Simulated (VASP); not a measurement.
# NiO: single point with PBE

The system is NiO.

```
Ni O
1.0
     0.00000    2.10700    2.10700
     2.10700    0.00000    2.10700
     2.10700    2.10700    0.00000
Ni O
1 1
Direct
  0.00000 0.00000 0.00000
  0.50000 0.50000 0.50000
```

This cell differs from its parent crystal: volume scaled by 1.040.

| Quantity | Value |
| --- | --- |
| Program | VASP 6.6.1 |
| Task | single point |
| Functional | PBE |
| Potentials or basis | VASP PAW PBE potentials, release 64 (Ni, O) |
| Cutoff | 520 eV |
| k mesh | 14 × 14 × 14 |
| Occupations | gaussian, width 0.05 eV |
| Spin | no spin polarisation |
| Dipole correction | no |
| Further INCAR settings | ALGO = Normal; EDIFF = 1e-07; NBANDS = 15 |

The pressure is -7.3 GPa and the band gap on the k mesh is zero (band 8 reaches 8.71 eV, above the bottom of band 9 at 6.00 eV).

Levels at points of the mesh, in eV from the Fermi level:
| k point | band 6 | band 7 | band 8 | band 9 | band 10 | band 11 |
| --- | --- | --- | --- | --- | --- | --- |
| (0.00, 0.00, 0.00) | -1.73 | -1.73 | -1.43 | -1.43 | 1.55 | 17.82 |
| (0.50, 0.00, 0.00) | -0.95 | -0.60 | 1.28 | 1.28 | 5.67 | 9.87 |
| (0.50, 0.50, 0.00) | -1.06 | -0.70 | -0.70 | -0.59 | 6.33 | 10.44 |

Run time: 16 s on 1 thread of Intel(R) Xeon(R) Platinum 8488C (Sapphire Rapids), on a shared host, peak memory 0.16 GiB.

Caveat: the run has no spin polarisation; semilocal functionals often make such compounds metallic where correlation or magnetic order opens a gap, which also shifts bond lengths. Spin polarisation is off, so any magnetic state and its effect on volume and gap are missing.
